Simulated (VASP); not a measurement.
# BaTiO3 (Pm-3m) in VASP: single point with PBE

Aim: the single point of BaTiO3 with PBE.

Everything below comes from runs of VASP 6.6.1. Logs are shortened: lines on timing, memory, paths and dates and some standing lists are left out, and cuts for length are marked.

### 1 The cell of the first run

It takes space group Pm-3m (No. 221, cubic). Conventional cell: a = 4.019 Å, b = 4.019 Å, c = 4.019 Å, α = 90.00°, β = 90.00°, γ = 90.00°. Ba (site symmetry m-3m) has 12 O at 2.84 Å and 8 Ti at 3.48 Å within 3.7 Å. Within 2.7 Å of Ti (site symmetry m-3m) lie 6 O at 2.01 Å. O (site symmetry 4/mmm) has 2 Ti at 2.01 Å within 2.7 Å.

### 2 Single point, PBE

INCAR reads:

```
ALGO = Normal ; EDIFF = 1E-6
ENCUT = 600 ; GGA = PE
GGA_COMPAT = F ; ISIF = 2
ISMEAR = 0 ; LASPH = T
LCHARG = F ; LREAL = F
LWAVE = F ; NBANDS = 28
NELM = 120 ; PREC = Accurate
SIGMA = 0.02
```

KPOINTS reads:

```
k-points
0
Gamma
  8 8 8
```

POSCAR reads:

```
BaTiO3
1.0
    4.0194531618      0.0000000000      0.0000000000
    0.0000000000      4.0194531618      0.0000000000
    0.0000000000      0.0000000000      4.0194531618
Ba Ti O
1 1 3
Direct
    0.0000000000      0.0000000000      0.0000000000
    0.5000000000      0.5000000000      0.5000000000
    0.5000000000      0.5000000000      0.0000000000
    0.0000000000      0.5000000000      0.5000000000
    0.5000000000      0.0000000000      0.5000000000
```

Potentials or basis: VASP PAW PBE potentials, release 64 (Ba_sv, Ti_sv, O).

On the command line:

```console
cat potpaw_PBE.64/Ba_sv/POTCAR potpaw_PBE.64/Ti_sv/POTCAR potpaw_PBE.64/O/POTCAR > POTCAR
mpirun -np 1 vasp_std > vasp.out
```

OUTCAR:

```text
EDIFF = 1E-6
   ENCUT = 600
   GGA = PE
   ISIF = 2
   ISMEAR = 0
   LASPH = T
   LREAL = F
   NELM = 120
   PREC = Accurate

 ion  position               nearest neighbor table
   1  0.000  0.000  0.000-   3 2.84   4 2.84   5 2.84   4 2.84   5 2.84   3 2.84   4 2.84   4 2.84
                             3 2.84   5 2.84   5 2.84   3 2.84   2 3.48   2 3.48   2 3.48   2 3.48
   2  0.500  0.500  0.500-   3 2.01   4 2.01   5 2.01   3 2.01   5 2.01   4 2.01   1 3.48   1 3.48
                             1 3.48   1 3.48   1 3.48   1 3.48   1 3.48   1 3.48
   3  0.500  0.500  0.000-   2 2.01   2 2.01   1 2.84   1 2.84   1 2.84   1 2.84
   4  0.000  0.500  0.500-   2 2.01   2 2.01   1 2.84   1 2.84   1 2.84   1 2.84
   5  0.500  0.000  0.500-   2 2.01   2 2.01   1 2.84   1 2.84   1 2.84   1 2.84

  LATTYP: Found a simple cubic cell.
 ALAT       =     4.0194531618

  Lattice vectors:

 A1 = (   4.0194531618,   0.0000000000,   0.0000000000)
 A2 = (   0.0000000000,   4.0194531618,   0.0000000000)
 A3 = (   0.0000000000,   0.0000000000,   4.0194531618)

Analysis of symmetry for initial positions (statically):
=====================================================================
 Subroutine PRICEL returns:
 Original cell was already a primitive cell.

 Routine SETGRP: Setting up the symmetry group for a
 simple cubic supercell.

 Subroutine GETGRP returns: Found 48 space group operations
 (whereof 48 operations were pure point group operations)
 out of a pool of 48 trial point group operations.

The static configuration has the point symmetry O_h .

Analysis of symmetry for dynamics (positions and initial velocities):
=====================================================================
 Subroutine PRICEL returns:
 Original cell was already a primitive cell.

 Routine SETGRP: Setting up the symmetry group for a
 simple cubic supercell.

 Subroutine GETGRP returns: Found 48 space group operations
 (whereof 48 operations were pure point group operations)
 out of a pool of 48 trial point group operations.

The dynamic configuration has the point symmetry O_h .

 Subroutine INISYM returns: Found 48 space group operations
 (whereof 48 operations are pure point group operations),
 and found     1 'primitive' translations

----------------------------------------------------------------------------------------

                                     Primitive cell

  volume of cell :      64.9383

  direct lattice vectors                    reciprocal lattice vectors
     4.019453162  0.000000000  0.000000000     0.248790062  0.000000000  0.000000000
     0.000000000  4.019453162  0.000000000     0.000000000  0.248790062  0.000000000
     0.000000000  0.000000000  4.019453162     0.000000000  0.000000000  0.248790062

  length of vectors
     4.019453162  4.019453162  4.019453162     0.248790062  0.248790062  0.248790062

  position of ions in fractional coordinates (direct lattice)
     0.000000000  0.000000000  0.000000000
     0.500000000  0.500000000  0.500000000
     0.500000000  0.500000000  0.000000000
     0.000000000  0.500000000  0.500000000
     0.500000000  0.000000000  0.500000000

  ion indices of the primitive-cell ions
   primitive index   ion index
                 1           1
                 2           2
                 3           3
                 4           4
                 5           5

----------------------------------------------------------------------------------------

 KPOINTS: k-points

Automatic generation of k-mesh.
 Grid dimensions read from file:
 generate k-points for:    8    8    8

 Generating k-lattice:

  Cartesian coordinates                     Fractional coordinates (reciprocal lattice)
     0.031098758  0.000000000  0.000000000     0.125000000  0.000000000  0.000000000
     0.000000000  0.031098758  0.000000000     0.000000000  0.125000000  0.000000000
     0.000000000  0.000000000  0.031098758     0.000000000  0.000000000  0.125000000

  Length of vectors
     0.031098758  0.031098758  0.031098758

  Shift w.r.t. Gamma in fractional coordinates (k-lattice)
     0.000000000  0.000000000  0.000000000

 Subroutine IBZKPT returns following result:
 ===========================================

 Found     35 irreducible k-points:

 Following reciprocal coordinates:
            Coordinates               Weight
  0.000000  0.000000  0.000000      1.000000
  0.125000  0.000000  0.000000      6.000000
  0.250000  0.000000  0.000000      6.000000
  0.375000  0.000000  0.000000      6.000000
  0.500000  0.000000  0.000000      3.000000
  0.125000  0.125000  0.000000     12.000000
[... 16 lines left out ...]
  0.375000  0.375000  0.125000     24.000000
  0.500000  0.375000  0.125000     24.000000
 [... further k-points ...]
   k-points           NKPTS =     35   k-points in BZ     NKDIM =     35   number of bands    NBANDS=     28
   number of dos      NEDOS =    301   number of ions     NIONS =      5
   total plane-waves  NPLWV =  32768
   dimension x,y,z NGX =    32 NGY =   32 NGZ =   32
   dimension x,y,z NGXF=    64 NGYF=   64 NGZF=   64
   ions per type =               1   1   3
   NGX,Y,Z   is equivalent  to a cutoff of  13.24, 13.24, 13.24 a.u.
   NGXF,Y,Z  is equivalent  to a cutoff of  26.47, 26.47, 26.47 a.u.
 SYSTEM =  unknown system
   PREC   = accura    normal or accurate (medium, high low for compatibility)
   ISTART =      0    job   : 0-new  1-cont  2-samecut
   ICHARG =      2    charge: 1-file 2-atom 10-const
   ISPIN  =      1    spin polarized calculation?
   LNONCOLLINEAR =      F non collinear calculations
   LSORBIT =      F    spin-orbit coupling
   LASPH  =      T    aspherical Exc in radial PAW
   ENCUT  =  600.0 eV  44.10 Ry    6.64 a.u.   8.03  8.03  8.03*2*pi/ulx,y,z
   NELM   =    120;   NELMIN=  2; NELMDL= -5     # of ELM steps
   EDIFF  = 0.1E-05   stopping-criterion for ELM
   LREAL  =      F    real-space projection
   EDIFFG = 0.1E-04   stopping-criterion for IOM
   NSW    =      0    number of steps for IOM
   IBRION =     -1    ionic relax: 0-MD 1-quasi-New 2-CG
   NFREE  =      0    steps in history (QN), initial steepest desc. (CG)
   ISIF   =      2    stress and relaxation
   ISYM   =      2    0-nonsym 1-usesym 2-fastsym
   POTIM  = 0.5000    time-step for ionic-motion
   TEBEG  =    0.0;   TEEND  =   0.0 temperature during run
   PSTRESS=    0.0 pullay stress
   NELECT =      40.0000    total number of electrons
   NUPDOWN=      -1.0000    fix difference up-down
   EMIN   =  10.00;   EMAX   =-10.00  energy-range for DOS
   EFERMI =   0.00;   METHOD = LEGACY
   ISMEAR =     0;   SIGMA  =   0.02  broadening in eV -4-tet -1-fermi 0-gaus
   EFERMI_NEDOS =   21; number of points for ismear=-14 and -15
   IALGO  =     38    algorithm
   IMIX   =      4    mixing-type and parameters
     AMIX     =   0.40;   BMIX     =  1.00
     AMIX_MAG =   1.60;   BMIX_MAG =  1.00
  volume/ion in A,a.u.               =      12.99        87.65
  Fermi-wavevector in a.u.,A,eV,Ry     =   1.392925  2.632247 26.398584  1.940241
  Thomas-Fermi vector in A             =   2.516621
   LORBIT       =      0    0 simple, 1 ext, 2 COOP (PROOUT), +10 PAW based schemes
   GGA     = PE    functional components
   LHFCALC =     F    Hartree Fock is set to
   AEXX    =    0.0000 exact exchange contribution
   IVDW    =     0    specifies the selected vdW correction
   LEPSILON=     F    determine dielectric tensor
   LRPA    =     F    only Hartree local field effects (RPA)
 non-spin polarized calculation
 Gauss-broadening in eV      SIGMA  =   0.02
  energy-cutoff  :      600.00
  volume of cell :       64.94
 maximum number of plane-waves:      2216
   NGX = 17   NGY = 17   NGZ = 17

 number of electron      40.0000005 magnetization

 Free energy of the ion-electron system (eV)
  ---------------------------------------------------
  ext. energy  EPLUGINS =         0.00000000
  ---------------------------------------------------
  free energy    TOTEN  =       -39.98849548 eV

  energy without entropy =      -39.98849548  energy(sigma->0) =      -39.98849548

 E-fermi :   3.9795     XC(G=0): -11.1931

 val. band max:        3.7350276372   @ k =   0.5000   0.5000   0.5000
 cond. band min:       5.4552432317   @ k =   0.0000   0.0000   0.0000
 fundamental gap:      1.7202155945
 Fermi energy:         3.9794684166

 k-point     1 :       0.0000    0.0000    0.0000
  band No.  band energies     occupation
      1     -52.9558      2.00000
      2     -29.1603      2.00000
      3     -29.1603      2.00000
      4     -29.1603      2.00000
      5     -21.1069      2.00000
      6     -13.1290      2.00000
[... 20 lines left out ...]
     27       8.7726      0.00000
     28      10.9822      0.00000

 k-point     2 :       0.1250    0.0000    0.0000
  band No.  band energies     occupation
      1     -52.9557      2.00000
      2     -29.1675      2.00000
      3     -29.1600      2.00000
      4     -29.1600      2.00000
      5     -21.0909      2.00000
      6     -13.1345      2.00000
[... 20 lines left out ...]
     27       9.0759      0.00000
     28      11.3547      0.00000

 k-point     3 :       0.2500    0.0000    0.0000
  band No.  band energies     occupation
      1     -52.9553      2.00000
      2     -29.1848      2.00000
      3     -29.1594      2.00000
      4     -29.1594      2.00000
      5     -21.0519      2.00000
      6     -13.1912      2.00000
[... 20 lines left out ...]
     27       9.8736      0.00000
     28      12.0458      0.00000

 k-point     4 :       0.3750    0.0000    0.0000
  band No.  band energies     occupation
      1     -52.9550      2.00000
      2     -29.2021      2.00000
      3     -29.1587      2.00000
      4     -29.1587      2.00000
      5     -21.0121      2.00000
      6     -13.2877      2.00000
[... 578 lines left out ...]
     27      12.0174      0.00000
     28      12.1701      0.00000

 k-point    23 :       0.3750    0.3750    0.1250
  band No.  band energies     occupation
      1     -52.9541      2.00000
      2     -29.1994      2.00000
      3     -29.1991      2.00000
      4     -29.1642      2.00000
      5     -20.9357      2.00000
      6     -12.8535      2.00000
[... 20 lines left out ...]
     27      11.9215      0.00000
     28      12.5413      0.00000

 k-point    24 :       0.5000    0.3750    0.1250
  band No.  band energies     occupation
      1     -52.9539      2.00000
      2     -29.2062      2.00000
      3     -29.1988      2.00000
      4     -29.1639      2.00000
      5     -20.9244      2.00000
      6     -12.7982      2.00000
[... 20 lines left out ...]
     27      11.8656      0.00000
     28      12.6595      0.00000

 [... further k-points ...]
[... 5 lines left out ...]
  --------------------------------------------------------------------------------------
  -------------------------------------------------------------------------------------
  Total        0.6182981      0.6182981      0.6182981      0.0000000     -0.0000000     -0.0000000
  in kB       15.2548373     15.2548373     15.2548373      0.0000000     -0.0000000     -0.0000000
  external PRESSURE =      15.2548373 kB  Pullay stress =       0.0000000 kB

 VOLUME and BASIS-vectors are now :
 -----------------------------------------------------------------------------
  energy-cutoff  :      600.00
  volume of cell :       64.94
      direct lattice vectors                 reciprocal lattice vectors
     4.019453162  0.000000000  0.000000000     0.248790062  0.000000000  0.000000000
     0.000000000  4.019453162  0.000000000     0.000000000  0.248790062  0.000000000
     0.000000000  0.000000000  4.019453162     0.000000000  0.000000000  0.248790062

 POSITION                                       TOTAL-FORCE (eV/Angst)
 -----------------------------------------------------------------------------------
      0.00000      0.00000      0.00000         0.000000      0.000000      0.000000
      2.00973      2.00973      2.00973         0.000000      0.000000      0.000000
      2.00973      2.00973      0.00000         0.000000      0.000000      0.000000
      0.00000      2.00973      2.00973         0.000000      0.000000      0.000000
      2.00973      0.00000      2.00973         0.000000      0.000000      0.000000
 -----------------------------------------------------------------------------------
    total drift:                                0.000000     -0.000000     -0.000000

  FREE ENERGIE OF THE ION-ELECTRON SYSTEM (eV)
  ---------------------------------------------------
  free  energy   TOTEN  =       -39.9884954806 eV

  energy  without entropy=      -39.9884954806  energy(sigma->0) =      -39.98849548
```

It took 64 s on 1 thread of Intel Xeon 8481C, shared host; peak memory 0.23 GiB.

What came out:

```
Free energy            : -39.9885 eV
Pressure               : 1.5 GPa
Band gap on the k mesh : 1.72 eV (least direct gap 1.88 eV)
```

Caveat: spin-orbit coupling is left out, which moves the levels of the heavy elements. A k mesh can miss the band edges.
